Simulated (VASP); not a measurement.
# LiF (a cell with a defect) in VASP: a series of runs

Aim: see how the results for LiF (a cell with a defect) move with the level of theory and the settings. Levels: PBEsol, r2SCAN. Tasks: single point.

Program: VASP 6.6.1. These are calculated values, not measurements. Logs are shortened: lines on timing, memory, paths and dates and some standing lists are left out, and cuts for length are marked.

## 1. The cell of the first run

The cell holds a defect, 62 atoms: a = 8.015 Å, b = 8.015 Å, c = 8.015 Å, α = 90.00°, β = 90.00°, γ = 90.00°.

## 2. Single point, PBEsol

Contents of INCAR:

```
PREC = Accurate
ENCUT = 650
EDIFF = 1E-6
ISMEAR = -1
SIGMA = 0.05
LREAL = Auto
LASPH = T
NELM = 120
ALGO = Normal
ISIF = 2
LWAVE = F
LCHARG = F
GGA = PS
ISYM = -1
NBANDS = 192
GGA_COMPAT = F
```

Contents of KPOINTS:

```
explicit points
1
Reciprocal
  0.25000000   0.25000000   0.25000000 1
```

Contents of POSCAR:

```
LiF
1.0
    8.0151850000      0.0000000000      0.0000000000
    0.0000000000      8.0151850000      0.0000000000
    0.0000000000      0.0000000000      8.0151850000
F Li
31 31
Direct
    0.2492190000      0.0059830000      0.0060420000
    0.2482240000      0.0069710000      0.4934800000
    0.2482180000      0.4934280000      0.0069980000
    0.2388670000      0.4941530000      0.4942230000
    0.7510820000      0.0015490000      0.0016260000
    0.7526000000      0.0025650000      0.4985660000
    0.7526000000      0.4985120000      0.0026410000
    0.7652890000      0.4988860000      0.4989470000
    0.0063380000      0.2488770000      0.0060590000
    0.0073050000      0.2478680000      0.4934970000
    0.0019110000      0.7507280000      0.0016340000
    0.0029290000      0.7522530000      0.4985650000
    0.4937860000      0.2478590000      0.0069780000
    0.4945340000      0.2385140000      0.4942290000
    0.4988570000      0.7522420000      0.0026370000
    0.4992350000      0.7649310000      0.4989370000
    0.0063270000      0.0059890000      0.2489410000
    0.0019110000      0.0015560000      0.7507900000
    0.0073220000      0.4934150000      0.2479350000
    0.0029220000      0.4985150000      0.7523170000
    0.4937600000      0.0069580000      0.2479210000
    0.4988630000      0.0025590000      0.7523060000
    0.4944820000      0.4941160000      0.2385700000
    0.4992420000      0.4988930000      0.7649860000
    0.2503820000      0.2500270000      0.7489850000
    0.2503790000      0.7489060000      0.2500850000
    0.2507350000      0.7498340000      0.7498900000
    0.7492580000      0.2500230000      0.2500820000
    0.7501950000      0.2503860000      0.7498990000
    0.7501710000      0.7498170000      0.2504490000
    0.7503860000      0.7500270000      0.7500920000
    0.0004080000      0.0000570000      0.0001190000
    0.0005080000      0.0001660000      0.4994440000
    0.0005050000      0.4993860000      0.0002330000
    0.0013340000      0.4995720000      0.4996500000
    0.4997330000      0.0001510000      0.0002060000
    0.4999390000      0.0009790000      0.4996610000
    0.4999330000      0.4995820000      0.0010340000
    0.2519410000      0.2515910000      0.9758110000
    0.2576620000      0.2572770000      0.5213260000
    0.2520910000      0.7468470000      0.9968160000
    0.2584120000      0.7409300000      0.5030540000
    0.7472320000      0.2517500000      0.9968240000
    0.7412780000      0.2580620000      0.5030630000
    0.7482790000      0.7479130000      0.9987970000
    0.7426790000      0.7423300000      0.5015350000
    0.2519180000      0.9757260000      0.2516670000
    0.2520970000      0.9967560000      0.7468980000
    0.2576060000      0.5212430000      0.2573200000
    0.2584020000      0.5029950000      0.7410410000
    0.7472290000      0.9967420000      0.2518210000
    0.7482810000      0.9987300000      0.7479740000
    0.7412420000      0.5029760000      0.2581280000
    0.7426950000      0.5014730000      0.7424110000
    0.9760830000      0.2516080000      0.2516920000
    0.9971220000      0.2517530000      0.7468870000
    0.9970990000      0.7468010000      0.2518220000
    0.9990840000      0.7479110000      0.7479620000
    0.5216020000      0.2571980000      0.2572990000
    0.5033570000      0.2580390000      0.7410680000
    0.5033250000      0.7409720000      0.2580930000
    0.5018280000      0.7423410000      0.7424000000
```

Potentials or basis: VASP PAW PBE potentials, release 64 (F, Li_sv).

Launch:

```bash
cat potpaw_PBE.64/F/POTCAR potpaw_PBE.64/Li_sv/POTCAR > POTCAR
mpirun -np 1 vasp_std > vasp.out
```

OUTCAR:

```text
PREC = Accurate
   ENCUT = 650
   EDIFF = 1E-6
   ISMEAR = -1
   LREAL = Auto
   LASPH = T
   NELM = 120
   ISIF = 2
   GGA = PS
   ISYM = -1

 ion  position               nearest neighbor table
   1  0.249  0.006  0.006-  39 1.98  47 1.98  32 2.00  36 2.01  41 2.08  48 2.08
   2  0.248  0.007  0.493-  47 1.95  33 1.99  37 2.02  40 2.02  48 2.03  42 2.14
   3  0.248  0.493  0.007-  39 1.95  34 1.99  38 2.02  49 2.02  41 2.03  50 2.13
   4  0.239  0.494  0.494-  35 1.90  40 1.92  49 1.92  42 1.99  50 1.99
   5  0.751  0.002  0.002-  32 2.00  51 2.01  43 2.01  36 2.01  45 2.03  52 2.03
   6  0.753  0.003  0.499-  51 1.98  33 1.99  52 2.00  37 2.03  44 2.05  46 2.09
   7  0.753  0.499  0.003-  43 1.98  34 1.99  45 2.00  38 2.03  53 2.05  54 2.09
   8  0.765  0.499  0.499-  35 1.89  53 1.94  44 1.94  46 1.96  54 1.96
   9  0.006  0.249  0.006-  39 1.98  55 1.98  32 2.00  34 2.01  43 2.08  56 2.08
  10  0.007  0.248  0.493-  55 1.95  33 1.99  35 2.02  40 2.02  56 2.03  44 2.14
  11  0.002  0.751  0.002-  32 2.00  41 2.01  57 2.01  34 2.01  45 2.03  58 2.03
  12  0.003  0.752  0.499-  57 1.98  33 1.99  58 2.00  35 2.03  42 2.05  46 2.09
  13  0.494  0.248  0.007-  39 1.95  36 1.99  38 2.02  59 2.02  43 2.03  60 2.13
  14  0.495  0.239  0.494-  37 1.90  40 1.92  59 1.92  44 1.99  60 1.99
  15  0.499  0.752  0.003-  41 1.98  36 1.99  45 2.00  38 2.03  61 2.05  62 2.09
  16  0.499  0.765  0.499-  37 1.89  42 1.94  61 1.94  46 1.96  62 1.96
  17  0.006  0.006  0.249-  47 1.98  55 1.98  32 2.00  33 2.01  51 2.08  57 2.08
  18  0.002  0.002  0.751-  32 2.00  48 2.01  56 2.01  33 2.01  52 2.03  58 2.03
  19  0.007  0.493  0.248-  55 1.95  34 1.99  35 2.02  49 2.02  57 2.03  53 2.14
  20  0.003  0.499  0.752-  56 1.98  34 1.99  58 2.00  35 2.03  50 2.05  54 2.09
  21  0.494  0.007  0.248-  47 1.95  36 1.99  37 2.02  59 2.02  51 2.03  61 2.13
  22  0.499  0.003  0.752-  48 1.98  36 1.99  52 2.00  37 2.03  60 2.05  62 2.09
[... 23 lines left out ...]
  46  0.743  0.742  0.502-  16 1.96   8 1.96  31 1.99  30 2.01   6 2.09  12 2.09
  47  0.252  0.976  0.252-  26 1.82   2 1.95  21 1.95  17 1.98   1 1.98
  48  0.252  0.997  0.747-  22 1.98  27 1.98  18 2.01  25 2.03   2 2.03   1 2.08
  49  0.258  0.521  0.257-  26 1.83  23 1.92   4 1.92  19 2.02   3 2.02
  50  0.258  0.503  0.741-  24 1.94  27 1.98   4 1.99  25 2.03  20 2.05   3 2.13
  51  0.747  0.997  0.252-   6 1.98  30 1.98   5 2.01  28 2.03  21 2.03  17 2.08
  52  0.748  0.999  0.748-  31 1.99   6 2.00  22 2.00  29 2.02  18 2.03   5 2.03
  53  0.741  0.503  0.258-   8 1.94  30 1.98  23 1.99  28 2.03   7 2.05  19 2.14
  54  0.743  0.501  0.742-  24 1.96   8 1.96  31 1.99  29 2.01  20 2.09   7 2.09
  55  0.976  0.252  0.252-  28 1.82  10 1.95  19 1.95  17 1.98   9 1.98
  56  0.997  0.252  0.747-  20 1.98  29 1.98  18 2.01  25 2.03  10 2.03   9 2.08
  57  0.997  0.747  0.252-  12 1.98  30 1.98  11 2.01  26 2.03  19 2.03  17 2.08
  58  0.999  0.748  0.748-  31 1.99  20 2.00  12 2.00  27 2.02  18 2.03  11 2.03
  59  0.522  0.257  0.257-  28 1.83  23 1.92  14 1.92  21 2.02  13 2.02
  60  0.503  0.258  0.741-  24 1.94  29 1.98  14 1.99  25 2.03  22 2.05  13 2.13
  61  0.503  0.741  0.258-  16 1.94  30 1.98  23 1.99  26 2.03  15 2.05  21 2.13
  62  0.502  0.742  0.742-  24 1.96  16 1.96  31 1.99  27 2.01  22 2.09  15 2.09

IMPORTANT INFORMATION: All symmetrisations will be switched off!
NOSYMM: (Re-)initialisation of all symmetry stuff for point group C_1.

----------------------------------------------------------------------------------------

                                     Primitive cell

  volume of cell :     514.9211

  direct lattice vectors                    reciprocal lattice vectors
     8.015185000  0.000000000  0.000000000     0.124763184  0.000000000  0.000000000
     0.000000000  8.015185000  0.000000000     0.000000000  0.124763184  0.000000000
     0.000000000  0.000000000  8.015185000     0.000000000  0.000000000  0.124763184

  length of vectors
     8.015185000  8.015185000  8.015185000     0.124763184  0.124763184  0.124763184

  position of ions in fractional coordinates (direct lattice)
     0.249219000  0.005983000  0.006042000
     0.248224000  0.006971000  0.493480000
     0.248218000  0.493428000  0.006998000
     0.238867000  0.494153000  0.494223000
     0.751082000  0.001549000  0.001626000
     0.752600000  0.002565000  0.498566000
[... 54 lines left out ...]
     0.503325000  0.740972000  0.258093000
     0.501828000  0.742341000  0.742400000

  ion indices of the primitive-cell ions
   primitive index   ion index
                 1           1
                 2           2
                 3           3
                 4           4
                 5           5
                 6           6
[... 54 lines left out ...]
                61          61
                62          62

----------------------------------------------------------------------------------------

 KPOINTS: explicit points

Read explicit list of k-points.

 Found      1 k-points:

 Following reciprocal coordinates:
            Coordinates               Weight
  0.250000  0.250000  0.250000      1.000000
   k-points           NKPTS =      1   k-points in BZ     NKDIM =      1   number of bands    NBANDS=    192
   number of dos      NEDOS =    301   number of ions     NIONS =     62
   total plane-waves  NPLWV = 343000
   dimension x,y,z NGX =    70 NGY =   70 NGZ =   70
   dimension x,y,z NGXF=   140 NGYF=  140 NGZF=  140
   ions per type =              31  31
   NGX,Y,Z   is equivalent  to a cutoff of  14.52, 14.52, 14.52 a.u.
   NGXF,Y,Z  is equivalent  to a cutoff of  29.04, 29.04, 29.04 a.u.
 SYSTEM =  unknown system
   PREC   = accura    normal or accurate (medium, high low for compatibility)
   ISTART =      0    job   : 0-new  1-cont  2-samecut
   ICHARG =      2    charge: 1-file 2-atom 10-const
   ISPIN  =      1    spin polarized calculation?
   LNONCOLLINEAR =      F non collinear calculations
   LSORBIT =      F    spin-orbit coupling
   LASPH  =      T    aspherical Exc in radial PAW
   ENCUT  =  650.0 eV  47.77 Ry    6.91 a.u.  16.66 16.66 16.66*2*pi/ulx,y,z
   NELM   =    120;   NELMIN=  2; NELMDL= -5     # of ELM steps
   EDIFF  = 0.1E-05   stopping-criterion for ELM
   LREAL  =      T    real-space projection
   EDIFFG = 0.1E-04   stopping-criterion for IOM
   NSW    =      0    number of steps for IOM
   IBRION =     -1    ionic relax: 0-MD 1-quasi-New 2-CG
   NFREE  =      0    steps in history (QN), initial steepest desc. (CG)
   ISIF   =      2    stress and relaxation
   ISYM   =     -1    0-nonsym 1-usesym 2-fastsym
   POTIM  = 0.5000    time-step for ionic-motion
   TEBEG  =    0.0;   TEEND  =   0.0 temperature during run
   PSTRESS=    0.0 pullay stress
   NELECT =     310.0000    total number of electrons
   NUPDOWN=      -1.0000    fix difference up-down
   EMIN   =  10.00;   EMAX   =-10.00  energy-range for DOS
   EFERMI =   0.00;   METHOD = LEGACY
   ISMEAR =    -1;   SIGMA  =   0.05  broadening in eV -4-tet -1-fermi 0-gaus
   EFERMI_NEDOS =   21; number of points for ismear=-14 and -15
   IALGO  =     38    algorithm
   IMIX   =      4    mixing-type and parameters
     AMIX     =   0.40;   BMIX     =  1.00
     AMIX_MAG =   1.60;   BMIX_MAG =  1.00
  volume/ion in A,a.u.               =       8.31        56.05
  Fermi-wavevector in a.u.,A,eV,Ry     =   1.382341  2.612246 25.998918  1.910867
  Thomas-Fermi vector in A             =   2.507041
   LORBIT       =      0    0 simple, 1 ext, 2 COOP (PROOUT), +10 PAW based schemes
   GGA     = PS    functional components
   LHFCALC =     F    Hartree Fock is set to
   AEXX    =    0.0000 exact exchange contribution
   IVDW    =     0    specifies the selected vdW correction
   LEPSILON=     F    determine dielectric tensor
   LRPA    =     F    only Hartree local field effects (RPA)
 non-spin polarized calculation
  energy-cutoff  :      650.00
  volume of cell :      514.92
 maximum number of plane-waves:     19339
 NGX is ok and might be reduce to    70

 number of electron     309.9999995 magnetization

 Free energy of the ion-electron system (eV)
  ---------------------------------------------------
  ext. energy  EPLUGINS =         0.00000000
  ---------------------------------------------------
  free energy    TOTEN  =      -303.84056642 eV

  energy without entropy =     -303.84056642  energy(sigma->0) =     -303.84056642

 E-fermi :   0.2727     XC(G=0): -10.0624

 val. band max:       -1.0787746156   @ k =   0.2500   0.2500   0.2500
 cond. band min:       6.0432869451   @ k =   0.2500   0.2500   0.2500
 fundamental gap:      7.1220615607
 Fermi energy:         0.2727451011

 k-point     1 :       0.2500    0.2500    0.2500
  band No.  band energies     occupation
      1     -41.6151      2.00000
      2     -41.6083      2.00000
      3     -41.6081      2.00000
      4     -41.5090      2.00000
      5     -41.5023      2.00000
      6     -41.5022      2.00000
[... 159 lines left out ...]
    166      10.1636      0.00000
    167      10.4068      0.00000
 [bands above 167 left out]

------------------------ aborting loop because EDIFF is reached ----------------------------------------

  FORCE on cell =-STRESS in cart. coord.  units (eV):
  Direction    XX          YY          ZZ          XY          YZ          ZX
  --------------------------------------------------------------------------------------
  -------------------------------------------------------------------------------------
  Total       -0.8644668     -0.8780379     -0.8784668      0.1495914      0.1486068      0.1505579
  in kB       -2.6897891     -2.7320158     -2.7333501      0.4654538      0.4623902      0.4684610
  external PRESSURE =      -2.7183850 kB  Pullay stress =       0.0000000 kB

 VOLUME and BASIS-vectors are now :
 -----------------------------------------------------------------------------
  energy-cutoff  :      650.00
  volume of cell :      514.92
      direct lattice vectors                 reciprocal lattice vectors
     8.015185000  0.000000000  0.000000000     0.124763184  0.000000000  0.000000000
     0.000000000  8.015185000  0.000000000     0.000000000  0.124763184  0.000000000
     0.000000000  0.000000000  8.015185000     0.000000000  0.000000000  0.124763184

 POSITION                                       TOTAL-FORCE (eV/Angst)
 -----------------------------------------------------------------------------------
      1.99754      0.04795      0.04843        -0.001502     -0.008902     -0.008869
      1.98956      0.05587      3.95533        -0.002829     -0.005651      0.007749
      1.98951      3.95492      0.05609        -0.003013      0.008157     -0.005507
      1.91456      3.96073      3.96129         0.011652      0.007005      0.006442
      6.02006      0.01242      0.01303        -0.000794      0.000090      0.000003
      6.03223      0.02056      3.99610        -0.001155     -0.000711      0.002164
[... 54 lines left out ...]
      4.03424      5.93903      2.06866         0.001713     -0.001103     -0.004253
      4.02224      5.95000      5.95047         0.002405      0.004427      0.004543
 -----------------------------------------------------------------------------------
    total drift:                                0.033299     -0.000168      0.005239

  FREE ENERGIE OF THE ION-ELECTRON SYSTEM (eV)
  ---------------------------------------------------
  free  energy   TOTEN  =      -303.8405664228 eV

  energy  without entropy=     -303.8405664227  energy(sigma->0) =     -303.84056642
```

It took 5.1 min on 1 thread of Intel Xeon Platinum 8488C (Sapphire Rapids), shared host; peak memory 0.68 GiB.

What came out:

```
Free energy            : -303.8406 eV
Pressure               : -0.3 GPa
Largest force          : 0.031 eV/Å
Band gap on the k mesh : 7.12 eV
```

Forces on the atoms (eV/Å):
```
F   -0.002 -0.009 -0.009
F   -0.003 -0.006  0.008
F   -0.003  0.008 -0.006
F    0.012  0.007  0.006
F   -0.001  0.000  0.000
F   -0.001 -0.001  0.002
F   -0.001  0.001 -0.001
F   -0.008  0.000  0.000
F   -0.010 -0.001 -0.010
F   -0.005 -0.001  0.008
F    0.000 -0.002  0.000
F   -0.001  0.000  0.001
F    0.005  0.000 -0.005
F    0.007  0.012  0.008
F    0.000  0.000 -0.001
F    0.000 -0.010  0.001
F   -0.009 -0.009 -0.001
F    0.000  0.000 -0.002
F   -0.005  0.008 -0.001
F    0.000  0.001  0.000
F    0.006 -0.006 -0.001
F    0.001 -0.001  0.001
F    0.007  0.009  0.012
F    0.000  0.001 -0.010
F    0.001 -0.001 -0.008
F    0.001 -0.008  0.000
F    0.006 -0.001  0.000
F   -0.010 -0.001  0.000
F    0.003  0.006 -0.001
F    0.002 -0.002  0.006
F    0.007  0.002  0.002
Li  -0.003 -0.001 -0.001
Li   0.000 -0.001  0.000
Li  -0.001  0.001 -0.001
Li   0.004  0.001  0.002
Li   0.001 -0.002 -0.001
Li   0.001  0.002  0.000
Li   0.001  0.001  0.002
Li  -0.005 -0.004  0.030
Li  -0.004 -0.005 -0.029
Li  -0.003  0.004 -0.002
Li  -0.005  0.000  0.003
Li   0.004 -0.002 -0.002
Li  -0.001 -0.004  0.004
Li   0.004  0.006  0.000
Li   0.005  0.005  0.002
Li  -0.004  0.030 -0.003
Li  -0.004 -0.002  0.003
Li  -0.003 -0.030 -0.005
Li  -0.004  0.003 -0.001
Li   0.004 -0.002 -0.003
Li   0.004  0.000  0.006
Li  -0.001  0.003 -0.004
Li   0.005  0.002  0.005
Li   0.030 -0.005 -0.006
Li  -0.002 -0.002  0.004
Li  -0.002  0.005 -0.002
Li   0.000  0.005  0.005
Li  -0.028 -0.005 -0.004
Li   0.002 -0.004 -0.001
Li   0.002 -0.001 -0.004
Li   0.002  0.004  0.005
```

Levels at points of the mesh, in eV from the valence-band top:
```csv
k point,band 151,band 152,band 153,band 154,band 155,band 156,band 157,band 158,band 159,band 160
"(0.25, 0.25, 0.25)",-0.19,-0.09,-0.09,0.00,0.00,7.12,9.49,10.27,10.27,10.47
```

Caveat: the PAW data sets were made with another functional, which shifts forces and pressure a little.

## 3. Single point, r2SCAN

POSCAR is that of step 2.

Contents of INCAR.step1:

```
  PREC = Accurate
  ENCUT = 720
  ISMEAR = -1
  SIGMA = 0.05
  LREAL = Auto
  LASPH = T
  NELM = 120
  ISYM = -1
  NBANDS = 192
  GGA = PE
  ALGO = Normal
  EDIFF = 1E-5
  LWAVE = T
  LCHARG = F
  GGA_COMPAT = F
```

Contents of INCAR.step2:

```
  PREC = Accurate
  ENCUT = 720
  EDIFF = 1E-6
  ISMEAR = -1
  SIGMA = 0.05
  LREAL = Auto
  LASPH = T
  NELM = 120
  ALGO = Normal
  ISIF = 2
  LWAVE = F
  LCHARG = T
  METAGGA = R2SCAN
  LMIXTAU = T
  LELF = T
  LVHAR = T
  ISYM = -1
  NBANDS = 192
  ISTART = 1
  GGA_COMPAT = F
```

KPOINTS is that of step 2.

Potentials or basis: VASP PAW PBE potentials, release 64 (F, Li_sv).

Launch:

```bash
cat potpaw_PBE.64/F/POTCAR potpaw_PBE.64/Li_sv/POTCAR > POTCAR
cp INCAR.step1 INCAR
mpirun -np 1 vasp_std > vasp.out
cp INCAR.step2 INCAR
mpirun -np 1 vasp_std > vasp.out
```

It took 22 min on 1 thread of Intel Xeon Platinum 8488C (Sapphire Rapids), shared host; peak memory 0.81 GiB.

The run converged. Its results:

| Property | Result |
| --- | --- |
| Free energy | -367.2170 eV |
| Pressure | -1.6 GPa |
| Largest force | 0.076 eV/Å |
| Band gap on the k mesh | 7.69 eV |

Forces in eV/Å, atoms in the order of the input:
```
F    0.002 -0.014 -0.015
F    0.007 -0.017  0.018
F    0.007  0.019 -0.017
F   -0.004  0.009  0.008
F   -0.004  0.001  0.001
F   -0.008  0.003  0.004
F   -0.008  0.004  0.002
F    0.001 -0.002 -0.001
F   -0.017  0.002 -0.015
F   -0.018  0.009  0.020
F   -0.001 -0.004  0.001
F    0.002 -0.009  0.004
F    0.016  0.008 -0.016
F    0.007 -0.004  0.010
F    0.000 -0.008  0.004
F    0.000  0.002  0.000
F   -0.017 -0.015  0.002
F   -0.001  0.002 -0.005
F   -0.018  0.020  0.009
F    0.003  0.004 -0.009
F    0.016 -0.016  0.008
F    0.000  0.004 -0.008
F    0.008  0.012 -0.003
F    0.000 -0.001  0.002
F    0.002  0.003 -0.004
F    0.002 -0.004  0.003
F    0.004 -0.001 -0.002
F   -0.001  0.003  0.002
F   -0.008  0.000  0.000
F   -0.007  0.002  0.000
F   -0.009 -0.001 -0.003
Li  -0.007 -0.005 -0.006
Li   0.030  0.007 -0.027
Li   0.033 -0.031  0.014
Li   0.031 -0.010 -0.009
Li   0.000 -0.005 -0.006
Li   0.002  0.027 -0.004
Li   0.000 -0.007  0.027
Li   0.048  0.020  0.012
Li  -0.037 -0.048 -0.020
Li   0.002  0.011 -0.014
Li  -0.012 -0.004  0.014
Li  -0.008  0.030  0.000
Li  -0.006 -0.022  0.016
Li  -0.028 -0.032 -0.018
Li   0.023 -0.008  0.072
Li   0.040  0.008  0.022
Li   0.002 -0.015  0.009
Li  -0.040 -0.016 -0.051
Li  -0.011  0.016 -0.004
Li  -0.008 -0.001  0.030
Li  -0.031 -0.019 -0.031
Li  -0.008  0.022 -0.021
Li   0.017  0.070 -0.004
Li   0.006  0.045  0.051
Li  -0.014  0.026  0.006
Li  -0.016  0.010  0.019
Li  -0.021 -0.022 -0.020
Li  -0.035 -0.046 -0.047
Li   0.011 -0.021  0.000
Li   0.010  0.002 -0.021
Li   0.070  0.009  0.012
```

Stress tensor (GPa, compression positive):
```
-1.56  0.07  0.07
 0.07 -1.56  0.06
 0.07  0.06 -1.56
```

Levels at points of the mesh, in eV from the valence-band top:
```csv
k point,band 153,band 154,band 155,band 156,band 157,band 158
"(0.25, 0.25, 0.25)",-0.09,0.00,0.00,7.69,10.78,11.55
```

Caveat: the PAW data sets were made with another functional, which shifts forces and pressure a little.
